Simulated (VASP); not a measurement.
# PtBr (Fm-3m) in VASP: further runs, part 2 of 2

VASP 6.6.1. The steps go on from the part before.

## 3. Relaxation of cell and atoms, PBE

File INCAR:

```
  ALGO = Normal
  EDIFF = 1E-7
  EDIFFG = -0.04
  ENCUT = 500
  GGA = PE
  GGA_COMPAT = F
  IBRION = 2
  ISIF = 3
  ISMEAR = 0
  LASPH = T
  LCHARG = F
  LREAL = F
  LWAVE = F
  NELM = 120
  NELMIN = 4
  NSW = 90
  PREC = Accurate
  SIGMA = 0.1
```

File KPOINTS:

```
k-points
0
Gamma
  6 6 6
```

File POSCAR:

```
PtBr
1.0
    0.0000000000      2.9912273200      2.9912273200
    2.9912273200      0.0000000000      2.9912273200
    2.9912273200      2.9912273200      0.0000000000
Pt Br
1 1
Direct
    0.0000000000      0.0000000000      0.0000000000
    0.5000000000      0.5000000000      0.5000000000
```

Potentials or basis: VASP PAW PBE potentials, release 64 (Pt, Br).

The run is started by

```
cat potpaw_PBE.64/Pt/POTCAR potpaw_PBE.64/Br/POTCAR > POTCAR
mpirun -np 1 vasp_std > vasp.out
```

OUTCAR:

```text
EDIFF = 1E-7
   EDIFFG = -0.04
   ENCUT = 500
   GGA = PE
   IBRION = 2
   ISIF = 3
   ISMEAR = 0
   LASPH = T
   LREAL = F
   NELM = 120
   NELMIN = 4
   NSW = 90
   PREC = Accurate

 ion  position               nearest neighbor table
   1  0.000  0.000  0.000-   2 2.99   2 2.99   2 2.99   2 2.99   2 2.99   2 2.99
   2  0.500  0.500  0.500-   1 2.99   1 2.99   1 2.99   1 2.99   1 2.99   1 2.99

  LATTYP: Found a face centered cubic cell.
 ALAT       =     5.9824546400

  Lattice vectors:

 A1 = (   0.0000000000,   2.9912273200,   2.9912273200)
 A2 = (   2.9912273200,   0.0000000000,   2.9912273200)
 A3 = (   2.9912273200,   2.9912273200,   0.0000000000)

Analysis of symmetry for initial positions (statically):
=====================================================================
 Subroutine PRICEL returns:
 Original cell was already a primitive cell.

 Routine SETGRP: Setting up the symmetry group for a
 face centered cubic supercell.

 Subroutine GETGRP returns: Found 48 space group operations
 (whereof 48 operations were pure point group operations)
 out of a pool of 48 trial point group operations.

The static configuration has the point symmetry O_h .

Analysis of symmetry for dynamics (positions and initial velocities):
=====================================================================
 Subroutine PRICEL returns:
 Original cell was already a primitive cell.

 Routine SETGRP: Setting up the symmetry group for a
 face centered cubic supercell.

 Subroutine GETGRP returns: Found 48 space group operations
 (whereof 48 operations were pure point group operations)
 out of a pool of 48 trial point group operations.

The dynamic configuration has the point symmetry O_h .

 Subroutine INISYM returns: Found 48 space group operations
 (whereof 48 operations are pure point group operations),
 and found     1 'primitive' translations

----------------------------------------------------------------------------------------

                                     Primitive cell

  volume of cell :      53.5277

  direct lattice vectors                    reciprocal lattice vectors
     0.000000000  2.991227320  2.991227320    -0.167155467  0.167155467  0.167155467
     2.991227320  0.000000000  2.991227320     0.167155467 -0.167155467  0.167155467
     2.991227320  2.991227320  0.000000000     0.167155467  0.167155467 -0.167155467

  length of vectors
     4.230234244  4.230234244  4.230234244     0.289521762  0.289521762  0.289521762

  position of ions in fractional coordinates (direct lattice)
     0.000000000  0.000000000  0.000000000
     0.500000000  0.500000000  0.500000000

  ion indices of the primitive-cell ions
   primitive index   ion index
                 1           1
                 2           2

----------------------------------------------------------------------------------------

 KPOINTS: k-points

Automatic generation of k-mesh.
 Grid dimensions read from file:
 generate k-points for:    6    6    6

 Generating k-lattice:

  Cartesian coordinates                     Fractional coordinates (reciprocal lattice)
    -0.027859245  0.027859245  0.027859245     0.166666667  0.000000000  0.000000000
     0.027859245 -0.027859245  0.027859245     0.000000000  0.166666667  0.000000000
     0.027859245  0.027859245 -0.027859245     0.000000000  0.000000000  0.166666667

  Length of vectors
     0.048253627  0.048253627  0.048253627

  Shift w.r.t. Gamma in fractional coordinates (k-lattice)
     0.000000000  0.000000000  0.000000000

 Subroutine IBZKPT returns following result:
 ===========================================

 Found     16 irreducible k-points:

 Following reciprocal coordinates:
            Coordinates               Weight
  0.000000  0.000000  0.000000      1.000000
  0.166667  0.000000  0.000000      8.000000
  0.333333  0.000000  0.000000      8.000000
  0.500000  0.000000  0.000000      4.000000
  0.166667  0.166667  0.000000      6.000000
  0.333333  0.166667  0.000000     24.000000
[... 8 lines left out ...]
 -0.333333  0.333333  0.166667     24.000000
 -0.333333  0.500000  0.166667     12.000000
   k-points           NKPTS =     16   k-points in BZ     NKDIM =     16   number of bands    NBANDS=     12
   number of dos      NEDOS =    301   number of ions     NIONS =      2
   total plane-waves  NPLWV =  32768
   dimension x,y,z NGX =    32 NGY =   32 NGZ =   32
   dimension x,y,z NGXF=    64 NGYF=   64 NGZF=   64
   ions per type =               1   1
   NGX,Y,Z   is equivalent  to a cutoff of  12.58, 12.58, 12.58 a.u.
   NGXF,Y,Z  is equivalent  to a cutoff of  25.15, 25.15, 25.15 a.u.
 SYSTEM =  unknown system
   PREC   = accura    normal or accurate (medium, high low for compatibility)
   ISTART =      0    job   : 0-new  1-cont  2-samecut
   ICHARG =      2    charge: 1-file 2-atom 10-const
   ISPIN  =      1    spin polarized calculation?
   LNONCOLLINEAR =      F non collinear calculations
   LSORBIT =      F    spin-orbit coupling
   LASPH  =      T    aspherical Exc in radial PAW
   ENCUT  =  500.0 eV  36.75 Ry    6.06 a.u.   7.71  7.71  7.71*2*pi/ulx,y,z
   NELM   =    120;   NELMIN=  4; NELMDL= -5     # of ELM steps
   EDIFF  = 0.1E-06   stopping-criterion for ELM
   LREAL  =      F    real-space projection
   EDIFFG = -.4E-01   stopping-criterion for IOM
   NSW    =     90    number of steps for IOM
   IBRION =      2    ionic relax: 0-MD 1-quasi-New 2-CG
   NFREE  =      1    steps in history (QN), initial steepest desc. (CG)
   ISIF   =      3    stress and relaxation
   ISYM   =      2    0-nonsym 1-usesym 2-fastsym
   POTIM  = 0.5000    time-step for ionic-motion
   TEBEG  =    0.0;   TEEND  =   0.0 temperature during run
   PSTRESS=    0.0 pullay stress
   NELECT =      17.0000    total number of electrons
   NUPDOWN=      -1.0000    fix difference up-down
   EMIN   =  10.00;   EMAX   =-10.00  energy-range for DOS
   EFERMI =   0.00;   METHOD = LEGACY
   ISMEAR =     0;   SIGMA  =   0.10  broadening in eV -4-tet -1-fermi 0-gaus
   EFERMI_NEDOS =   21; number of points for ismear=-14 and -15
   IALGO  =     38    algorithm
   IMIX   =      4    mixing-type and parameters
     AMIX     =   0.40;   BMIX     =  1.00
     AMIX_MAG =   1.60;   BMIX_MAG =  1.00
  volume/ion in A,a.u.               =      26.76       180.61
  Fermi-wavevector in a.u.,A,eV,Ry     =   1.116945  2.110720 16.974162  1.247566
  Thomas-Fermi vector in A             =   2.253563
   LORBIT       =      0    0 simple, 1 ext, 2 COOP (PROOUT), +10 PAW based schemes
   GGA     = PE    functional components
   LHFCALC =     F    Hartree Fock is set to
   AEXX    =    0.0000 exact exchange contribution
   IVDW    =     0    specifies the selected vdW correction
   LEPSILON=     F    determine dielectric tensor
   LRPA    =     F    only Hartree local field effects (RPA)
 conjugate gradient relaxation of ions
 non-spin polarized calculation
 Gauss-broadening in eV      SIGMA  =   0.10
  energy-cutoff  :      500.00
  volume of cell :       53.53
 maximum number of plane-waves:      1380
   NGX = 15   NGY = 15   NGZ = 15

--------------------------------------- Ionic step        1  -------------------------------------------

 number of electron      17.0000004 magnetization

 Free energy of the ion-electron system (eV)
  ---------------------------------------------------
  ext. energy  EPLUGINS =         0.00000000
  ---------------------------------------------------
  free energy    TOTEN  =        -5.95931945 eV

  energy without entropy =       -5.93811653  energy(sigma->0) =       -5.94871799

 E-fermi :   3.2767     XC(G=0):  -9.5696

 val. band max:        3.2732378989   @ k =   0.5000   0.3333   0.1667
 cond. band min:       3.2845199549   @ k =  -0.3333   0.3333   0.0000
 fundamental gap:      0.0112820560
 Fermi energy:         3.2767113814

 k-point     1 :       0.0000    0.0000    0.0000
  band No.  band energies     occupation
      1     -12.5379      2.00000
      2       0.4308      2.00000
      3       0.4308      2.00000
      4       0.4308      2.00000
      5       1.7263      2.00000
      6       1.7263      2.00000
      7       1.7823      2.00000
      8       1.7823      2.00000
      9       1.7823      2.00000
     10       2.2143      2.00000
     11      13.2285      0.00000
     12      13.2285      0.00000
[... 292 lines left out ...]
  energy  without entropy=       -6.5376576351  energy(sigma->0) =       -6.54605525

--------------------------------------- Ionic step        3  -------------------------------------------

 number of electron      17.0000002 magnetization

 Free energy of the ion-electron system (eV)
  ---------------------------------------------------
  ext. energy  EPLUGINS =         0.00000000
  ---------------------------------------------------
  free energy    TOTEN  =        -6.55652864 eV

  energy without entropy =       -6.53949058  energy(sigma->0) =       -6.54800961

 E-fermi :   6.6556     XC(G=0): -10.9502

 val. band max:        6.6505673787   @ k =   0.5000   0.3333   0.1667
 cond. band min:       6.7065971297   @ k =   0.5000   0.1667   0.0000
 fundamental gap:      0.0560297510
 Fermi energy:         6.6556266143

 k-point     1 :       0.0000    0.0000    0.0000
  band No.  band energies     occupation
      1     -10.8458      2.00000
      2       2.9301      2.00000
      3       2.9301      2.00000
      4       2.9301      2.00000
      5       3.9634      2.00000
      6       3.9634      2.00000
      7       3.9775      2.00000
      8       3.9775      2.00000
      9       3.9775      2.00000
     10       5.6636      2.00000
     11      16.4154      0.00000
     12      17.0753      0.00000
[... 252 lines left out ...]
  FREE ENERGIE OF THE ION-ELECTRON SYSTEM (eV)
  ---------------------------------------------------
  free  energy   TOTEN  =        -6.5565286441 eV

  energy  without entropy=       -6.5394905787  energy(sigma->0) =       -6.54800961

 reached required accuracy - stopping structural energy minimisation
```

OSZICAR:

```text
N       E                     dE             d eps       ncg     rms          rms(c)
DAV:   1     0.868245050825E+02    0.86825E+02   -0.71473E+03   392   0.114E+03
DAV:   2    -0.193178552244E+01   -0.88756E+02   -0.82698E+02   448   0.221E+02
DAV:   3    -0.593673593065E+01   -0.40050E+01   -0.38846E+01   460   0.495E+01
[... 25 lines left out ...]
DAV:   3    -0.655668881891E+01    0.20016E-02   -0.33333E-03   392   0.448E-01    0.225E-01
DAV:   4    -0.655651137902E+01    0.17744E-03   -0.10537E-03   400   0.240E-01    0.159E-01
DAV:   5    -0.655652868385E+01   -0.17305E-04   -0.46232E-05   396   0.518E-02    0.481E-02
DAV:   6    -0.655652860100E+01    0.82852E-07   -0.94390E-06   432   0.232E-02    0.115E-02
DAV:   7    -0.655652864407E+01   -0.43071E-07   -0.73005E-07   404   0.867E-03
   3 F= -.65565286E+01 E0= -.65480096E+01  d E =-.597209E+00
```

CONTCAR:

```text
PtBr
   1.00000000000000
    -0.0000000000000000    2.7338913325879122    2.7338913325879122
     2.7338913325879122   -0.0000000000000000    2.7338913325879122
     2.7338913325879122    2.7338913325879122    0.0000000000000000
  Pt              Br
     1     1
Direct
     0.0000000000000000    0.0000000000000000    0.0000000000000000
     0.5000000000000000    0.5000000000000000    0.5000000000000000

  0.00000000E+00  0.00000000E+00  0.00000000E+00
  0.00000000E+00  0.00000000E+00  0.00000000E+00
```

It took 20 s on 1 thread of Intel Xeon 8481C, shared host; peak memory 0.19 GiB.

Results:

```yaml
Free_energy: -6.5565 eV
Relaxed_volume: 20.43 Å³/atom
Relaxed_cell: a = 3.866 Å, b = 3.866 Å, c = 3.866 Å, α = 60.00°, β = 60.00°, γ = 60.00°
Space_group_after_relaxing_to_0.1_Å: Fm-3m (No. 225)
Energy_gained_by_relaxing: 298.6 meV/atom
Ionic_steps: 3
Pressure_after_relaxing: 0.0 GPa
Band_gap_on_the_k_mesh: zero (an odd number of electrons rules out a gap without spin polarisation)
```

The path:
```tsv
step	energy change (eV)	largest force (eV/Å)	pressure (GPa)	volume (Å³)
1	0.0000	0.0000	-11.18	53.53
2	-0.5951	0.0000	1.23	40.32
3	-0.5972	0.0000	0.00	40.87
```

Final structure:
```yaml
crystal:
  lattice:
    - [0.00000, 2.73389, 2.73389]
    - [2.73389, 0.00000, 2.73389]
    - [2.73389, 2.73389, 0.00000]
  atoms:
    - { symbol: Pt, position: [0.00000, 0.00000, 0.00000] }
    - { symbol: Br, position: [0.50000, 0.50000, 0.50000] }
```

Caveat: the volume moved by over 15 % at a fixed basis, so the end points are rough; spin-orbit coupling is left out, which moves the levels of the heavy elements; an odd number of electrons without spin polarisation forces a metal; a magnetic or distorted state may lie lower.

## 4. Single point, PBE

This run uses another cell than the first one, of 20.37 Å³/atom.

File INCAR:

```
PREC     = Accurate       # precision mode
ENCUT    = 500            # plane-wave cutoff, eV
EDIFF    = 1E-6           # SCF threshold, eV
ISMEAR   = 0              # smearing method
SIGMA    = 0.1            # smearing width, eV
LREAL    = F              # projectors in reciprocal space
LASPH    = T              # aspherical terms in the spheres
NELM     = 120            # most SCF steps
ALGO     = Normal         # electronic algorithm
ISIF     = 2              # what is computed and relaxed
LWAVE    = F              # write WAVECAR
LCHARG   = F              # write CHGCAR
GGA      = PE             # functional
NBANDS   = 16             # bands
GGA_COMPAT= F
```

File KPOINTS:

```
regular mesh
0
Gamma
  18 18 18
```

File POSCAR:

```
PtBr
1.0
    0.0000000000      2.7312724278      2.7312724278
    2.7312724278      0.0000000000      2.7312724278
    2.7312724278      2.7312724278      0.0000000000
Pt Br
1 1
Direct
    0.0000000000      0.0000000000      0.0000000000
    0.5000000000      0.5000000000      0.5000000000
```

The run is started by

```
cat potpaw_PBE.64/Pt/POTCAR potpaw_PBE.64/Br/POTCAR > POTCAR
mpirun -np 1 vasp_std > vasp.out
```

Run time: 93 s. Hardware: 1 thread of AMD EPYC 7R43 (Zen 3), shared host; peak memory 0.22 GiB.

The run converged. Its results:

- Free energy: -6.5841 eV
- Pressure: -0.1 GPa
- Band gap on the k mesh: zero (an odd number of electrons rules out a gap without spin polarisation)

Levels at points of the mesh, in eV from the Fermi level:
| k point | band 5 | band 6 | band 7 | band 8 | band 9 | band 10 | band 11 | band 12 | band 13 | band 14 |
| --- | --- | --- | --- | --- | --- | --- | --- | --- | --- | --- |
| (0.00, 0.00, 0.00) | -2.58 | -2.58 | -2.56 | -2.56 | -2.56 | -0.85 | 9.89 | 10.56 | 10.56 | 10.56 |
| (0.50, 0.00, 0.00) | -1.69 | -1.69 | -1.44 | 1.18 | 1.18 | 2.60 | 5.87 | 5.87 | 5.88 | 12.29 |
| (0.50, 0.50, 0.00) | -3.33 | -2.15 | -1.39 | -1.39 | -1.25 | -0.52 | 7.95 | 8.84 | 11.30 | 11.30 |

Caveat: spin-orbit coupling is left out, which moves the levels of the heavy elements; an odd number of electrons without spin polarisation forces a metal; a magnetic or distorted state may lie lower.

## 5. The runs side by side

| task | spin | cell | k mesh | gap on the mesh (eV) | pressure (GPa) |
| --- | --- | --- | --- | --- | --- |
| single point | collinear | a = 4.230 Å, angles 60.0°, 2 atoms | 6 × 6 × 6 | none | -11.1 |
| relaxation of cell and atoms | off | relaxed from a = 4.230 Å, angles 60.0°, 2 atoms | 6 × 6 × 6 | none | 0.0 |
| single point | off | a = 3.863 Å, angles 60.0°, 2 atoms | 18 × 18 × 18 | none | -0.1 |

Alike in all rows: level PBE; potentials or basis VASP PAW PBE potentials, release 64 (Pt, Br); cutoff (eV) 500; smearing gaussian 0.1 eV.

Caveats: spin-orbit coupling is left out, which moves the levels of the heavy elements; an odd number of electrons without spin polarisation forces a metal (at least some runs); a magnetic or distorted state may lie lower (at least some runs); the cell stands under tension (at least some runs); a moment this small can come from the mesh or the smearing (at least some runs); the volume moved by over 15 % at a fixed basis, so the end points are rough (at least some runs).

Absolute energies hang on the potentials; compare differences alone.

The gap in the log of VASP goes by the Fermi energy; the results here count the filled bands.